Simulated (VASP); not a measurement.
Input of a VASP 6.6.1 run:

The input INCAR:

```
PREC = Accurate
ENCUT = 400
EDIFF = 1E-6
ISMEAR = 0
SIGMA = 0.1
LREAL = F
LASPH = T
NELM = 200
ALGO = Normal
ISIF = 2
LWAVE = F
LCHARG = F
ISPIN = 2
MAGMOM = 1 1 1 0 0
LORBIT = 11
LMAXMIX = 4
LDIPOL = T
IDIPOL = 3
DIPOL = 0.5 0.5 0.498
GGA = PE
NBANDS = 42
GGA_COMPAT = F
NELMDL = -8
```

Contents of KPOINTS:

```
Automatic mesh
0
Gamma
  8 8 1
```

POSCAR

```
Sc3In2
1.0
    3.1949435800      0.0000000000      0.0000000000
    0.0000000000      3.1949435800      0.0000000000
    0.0000000000      0.0000000000     25.7594708215
Sc In
3 2
Direct
    0.0000000000      0.0000000000      0.3299757227
    0.0000000000      0.0000000000      0.4988319386
    0.0000000000      0.0000000000      0.6646150515
    0.5000000000      0.5000000000      0.4149878613
    0.5000000000      0.5000000000      0.5835067453
```

Potentials or basis: VASP PAW PBE potentials, release 64 (Sc_sv, In_d).

Command:

```bash
$ cat potpaw_PBE.64/Sc_sv/POTCAR potpaw_PBE.64/In_d/POTCAR > POTCAR
$ mpirun -np 1 vasp_std > vasp.out
```

(1) Estimate the largest force.

(2) What does it give for the site moments?

(3) Predict the net moment.

Answers

(1) 0.255 eV/Å.

(2) Sc +0.34, +0.25, +0.42; In +0.00 μB.

(3) 1.78 μB per cell.

Timing: the PBE single point behind this (5 atoms in its input) took 10 min of wall time on one MPI rank of Intel Xeon Platinum 8375C (Ice Lake). The host was shared with other jobs, which can slow a run.
